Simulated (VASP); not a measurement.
A run of VASP 6.6.1 is set up as follows.

INCAR

```
  ALGO = Normal
  EDIFF = 1E-7
  ENCUT = 520
  GGA = PE
  ISIF = 2
  ISMEAR = 0
  LASPH = T
  LCHARG = F
  LREAL = F
  LWAVE = F
  NBANDS = 24
  NELM = 80
  PREC = Accurate
  SIGMA = 0.05
```

KPOINTS

```
k-points
0
Gamma
  6 6 6
```

Contents of POSCAR:

```
AuI3
1.0
    5.8228199005      0.0000000000      0.0000000000
    0.0000000000      5.8228199005      0.0000000000
    0.0000000000      0.0000000000      5.8228199005
Au I
1 3
Direct
    0.0000000000      0.0000000000      0.0000000000
    0.5000000000      0.0000000000      0.0000000000
    0.0000000000      0.0000000000      0.5000000000
    0.0000000000      0.5000000000      0.0000000000
```

Potentials or basis: VASP PAW PBE potentials, release 64 (Au, I).

Run with:

```sh
$ cat potpaw_PBE.64/Au/POTCAR potpaw_PBE.64/I/POTCAR > POTCAR
$ mpirun -np 1 vasp_std > vasp.out
```

Predict the band gap on the k mesh.

zero (bands 16 and 17 overlap by 1.91 eV).

Estimate the pressure.

-1.6 GPa.

Caveat: spin-orbit coupling is left out, which moves the levels of the heavy elements.

Time and hardware: the PBE single point behind this (4 atoms in its input) took 59 s of wall time on one MPI rank of Intel Xeon 6975P-C (Granite Rapids). The host was shared with other jobs, which can slow a run.
